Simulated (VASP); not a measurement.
# TiTe (Pm-3m) in VASP: notebook, part 2 of 2

VASP 6.6.1. Earlier steps stand in the parts before.

## (3) Vibrations by perturbation theory, PBEsol

Contents of INCAR:

```
SYSTEM = TiTe
PREC = Accurate
ENCUT = 500
EDIFF = 1E-8
ISMEAR = -1
SIGMA = 0.05
LREAL = .False.
LASPH = .True.
NELM = 120
ALGO = Normal
ISIF = 2
LWAVE = .False.
LCHARG = .True.
GGA = PS
IBRION = 8
NSW = 1
GGA_COMPAT = .False.
```

Contents of KPOINTS:

```
Automatic mesh
0
Gamma
  7 7 7
  0 0 0
```

Contents of POSCAR:

```
TiTe
1.0
    3.6310931200      0.0000000000      0.0000000000
    0.0000000000      3.6310931200      0.0000000000
    0.0000000000      0.0000000000      3.6310931200
Ti Te
1 1
Direct
    0.0000000000      0.0000000000      0.0000000000
    0.5000000000      0.5000000000      0.5000000000
```

Potentials or basis: VASP PAW PBE potentials, release 64 (Ti_sv, Te).

Started as:

```
> cat potpaw_PBE.64/Ti_sv/POTCAR potpaw_PBE.64/Te/POTCAR > POTCAR
> mpirun -np 1 vasp_std > vasp.out
```

OUTCAR:

```text
SYSTEM = TiTe
   PREC = Accurate
   ENCUT = 500
   EDIFF = 1E-8
   ISMEAR = -1
   LREAL = .False.
   LASPH = .True.
   NELM = 120
   ISIF = 2
   GGA = PS
   IBRION = 8
   NSW = 1

 ion  position               nearest neighbor table
   1  0.000  0.000  0.000-   2 3.14   2 3.14   2 3.14   2 3.14   2 3.14   2 3.14   2 3.14   2 3.14

   2  0.500  0.500  0.500-   1 3.14   1 3.14   1 3.14   1 3.14   1 3.14   1 3.14   1 3.14   1 3.14

  LATTYP: Found a simple cubic cell.
 ALAT       =     3.6310931200

  Lattice vectors:

 A1 = (   3.6310931200,   0.0000000000,   0.0000000000)
 A2 = (   0.0000000000,   3.6310931200,   0.0000000000)
 A3 = (   0.0000000000,   0.0000000000,   3.6310931200)

Analysis of symmetry for initial positions (statically):
=====================================================================
 Subroutine PRICEL returns:
 Original cell was already a primitive cell.

 Routine SETGRP: Setting up the symmetry group for a
 simple cubic supercell.

 Subroutine GETGRP returns: Found 48 space group operations
 (whereof 48 operations were pure point group operations)
 out of a pool of 48 trial point group operations.

The static configuration has the point symmetry O_h .

Analysis of symmetry for dynamics (positions and initial velocities):
=====================================================================
 Subroutine PRICEL returns:
 Original cell was already a primitive cell.

 Routine SETGRP: Setting up the symmetry group for a
 simple cubic supercell.

 Subroutine GETGRP returns: Found 48 space group operations
 (whereof 48 operations were pure point group operations)
 out of a pool of 48 trial point group operations.

The dynamic configuration has the point symmetry O_h .

 Subroutine INISYM returns: Found 48 space group operations
 (whereof 48 operations are pure point group operations),
 and found     1 'primitive' translations

----------------------------------------------------------------------------------------

                                     Primitive cell

  volume of cell :      47.8754

  direct lattice vectors                    reciprocal lattice vectors
     3.631093120  0.000000000  0.000000000     0.275399161  0.000000000  0.000000000
     0.000000000  3.631093120  0.000000000     0.000000000  0.275399161  0.000000000
     0.000000000  0.000000000  3.631093120     0.000000000  0.000000000  0.275399161

  length of vectors
     3.631093120  3.631093120  3.631093120     0.275399161  0.275399161  0.275399161

  position of ions in fractional coordinates (direct lattice)
     0.000000000  0.000000000  0.000000000
     0.500000000  0.500000000  0.500000000

  ion indices of the primitive-cell ions
   primitive index   ion index
                 1           1
                 2           2

----------------------------------------------------------------------------------------

[... 135 lines left out ...]
     13       8.8632      0.00000
[... 292 lines left out ...]
      2     -25.7478      2.00000
      3     -25.7475      2.00000
      4     -25.7475      2.00000
      5      -2.2467      2.00000
      6       3.4920      2.00000
      7       3.4920      2.00000
      8       3.6642      2.00000
      9       8.6846      0.00000
     10       8.8617      0.00000
     11       8.8617      0.00000
     12       9.9456      0.00000
     13       9.9456      0.00000

------------------------ aborting loop because EDIFF is reached ----------------------------------------

  FORCE on cell =-STRESS in cart. coord.  units (eV):
  Direction    XX          YY          ZZ          XY          YZ          ZX
  --------------------------------------------------------------------------------------
  -------------------------------------------------------------------------------------
  Total       -4.2422655     -4.2422655     -4.2422655      0.0000000      0.0000000     -0.0000000
  in kB     -141.9698975   -141.9698975   -141.9698975      0.0000000      0.0000000     -0.0000000
  external PRESSURE =    -141.9698975 kB  Pullay stress =       0.0000000 kB

 VOLUME and BASIS-vectors are now :
 -----------------------------------------------------------------------------
  energy-cutoff  :      500.00
  volume of cell :       47.88
      direct lattice vectors                 reciprocal lattice vectors
     3.631093120  0.000000000  0.000000000     0.275399161  0.000000000  0.000000000
     0.000000000  3.631093120  0.000000000     0.000000000  0.275399161  0.000000000
     0.000000000  0.000000000  3.631093120     0.000000000  0.000000000  0.275399161

 POSITION                                       TOTAL-FORCE (eV/Angst)
 -----------------------------------------------------------------------------------
      0.00000      0.00000      0.00000         0.000000      0.000000      0.000000
      1.81555      1.81555      1.81555         0.000000      0.000000      0.000000
 -----------------------------------------------------------------------------------
    total drift:                               -0.000000      0.000000     -0.000000

  FREE ENERGIE OF THE ION-ELECTRON SYSTEM (eV)
  ---------------------------------------------------
  free  energy   TOTEN  =       -12.4089747894 eV

  energy  without entropy=      -12.3931161772  energy(sigma->0) =      -12.40104548

[... ionic steps 2 to 3 ...]

--------------------------------------- Ionic step        4  -------------------------------------------

------------------------ aborting loop because EDIFF is reached ----------------------------------------

[... ionic steps 5 to 6 ...]

--------------------------------------- Ionic step        7  -------------------------------------------

 Free energy of the ion-electron system (eV)
  ---------------------------------------------------
  ---------------------------------------------------
  free energy    TOTEN  =        -0.04413773 eV

  energy without entropy =       -0.04413774

------------------------ aborting loop because EDIFF is reached ----------------------------------------

 INTERNAL STRAIN TENSOR  FOR ION    2  DIRECTION 1   (eV/Angst):
 -----------------------------------------------------------------------------
    -0.04245  0.00000  0.00000
     0.00000  0.01736  0.00000
    -0.00000  0.00000  0.01736

 INTERNAL STRAIN TENSOR FOR ION    2 for displacements in x,y,z  (eV/Angst):
          X           Y           Z          XY          YZ          ZX
  --------------------------------------------------------------------------------
  x     0.00000     0.00000     0.00000     0.00000     0.00000     0.00000
  y     0.00000     0.00000     0.00000     0.00000     0.00000     0.00000
  z     0.00000     0.00000     0.00000     0.00000     0.00000     0.00000

 SECOND DERIVATIVES (NOT SYMMETRIZED)
 ------------------------------------
               1X          1Y          1Z          2X          2Y          2Z
  1X     0.123334    0.000000   -0.000000   -0.123334   -0.000000    0.000000
  1Y    -0.000000    0.123334   -0.000000    0.000000   -0.123334    0.000000
  1Z     0.000000    0.000000    0.123334   -0.000000   -0.000000   -0.123334
  2X    -0.132081   -0.000000   -0.000000    0.132081    0.000000    0.000000
  2Y    -0.000000   -0.132081   -0.000000    0.000000    0.132081    0.000000
  2Z    -0.000000   -0.000000   -0.132081    0.000000    0.000000    0.132081

 Eigenvectors and eigenvalues of the dynamical matrix
 ----------------------------------------------------

   1 f  =    0.014555 THz     0.091451 2PiTHz    0.485496 cm-1     0.060194 meV
             X         Y         Z           dx          dy          dz
      0.000000  0.000000  0.000000    -0.000000   -0.535498   -0.000000
      1.815547  1.815547  1.815547    -0.000000   -0.844537    0.000000
[... 21 lines left out ...]
   6 f/i=    0.939547 THz     5.903346 2PiTHz   31.339903 cm-1     3.885651 meV
             X         Y         Z           dx          dy          dz
      0.000000  0.000000  0.000000     0.000000    0.844537    0.000000
      1.815547  1.815547  1.815547     0.000000   -0.535498    0.000000

--------------------------------------------------------------------------------------------------------

 ELASTIC MODULI CONTR FROM IONIC RELAXATION (kBar)
 Direction    XX          YY          ZZ          XY          YZ          ZX
 --------------------------------------------------------------------------------
 XX           0.0000      0.0000      0.0000      0.0000      0.0000      0.0000
 YY           0.0000      0.0000      0.0000      0.0000      0.0000      0.0000
 ZZ           0.0000      0.0000      0.0000      0.0000      0.0000      0.0000
 XY           0.0000      0.0000      0.0000      0.0000      0.0000      0.0000
 YZ           0.0000      0.0000      0.0000      0.0000      0.0000      0.0000
 ZX           0.0000      0.0000      0.0000      0.0000      0.0000      0.0000
 --------------------------------------------------------------------------------
```

OSZICAR:

```text
N       E                     dE             d eps       ncg     rms          rms(c)
DAV:   1     0.125694308244E+03    0.12569E+03   -0.85482E+03   520   0.131E+03
DAV:   2    -0.376190636485E+01   -0.12946E+03   -0.12676E+03   525   0.345E+02
DAV:   3    -0.138909869465E+02   -0.10129E+02   -0.99917E+01   831   0.902E+01
DAV:   4    -0.142825412735E+02   -0.39155E+00   -0.39068E+00   687   0.164E+01
[... 66 lines left out ...]
RMM:  22    -0.441377120505E-01   -0.96084E-08   -0.10807E-06  1911   0.219E-05    0.246E-05
RMM:  23    -0.441377177789E-01   -0.57284E-08   -0.10194E-06  1683   0.187E-05    0.281E-05
RMM:  24    -0.441377244113E-01   -0.66324E-08   -0.92187E-07  1581   0.166E-05    0.293E-05
RMM:  25    -0.441377290854E-01   -0.46741E-08   -0.86335E-07  1395   0.147E-05    0.317E-05
RMM:  26    -0.441377341265E-01   -0.50411E-08   -0.79349E-07  1533   0.134E-05    0.328E-05
 Linear response finished
```

It took 3 min on 1 thread of Intel Xeon 8481C, shared host; peak memory 0.22 GiB.

Results:

* Highest phonon frequency at Γ, LO-TO splitting left out: 0 cm⁻¹
* Most unstable mode: 31i cm⁻¹

Phonon frequencies in cm⁻¹ (negative: imaginary):
```
              q point        frequencies
(0.000, 0.000, 0.000)  -31 -31 -31 0 0 0
```

Caveat: the cell stands under pressure or tension, which shifts response properties; some modes are imaginary; the PAW data sets were made with another functional, which shifts forces and pressure a little; spin-orbit coupling is left out, which moves the levels of the heavy elements.
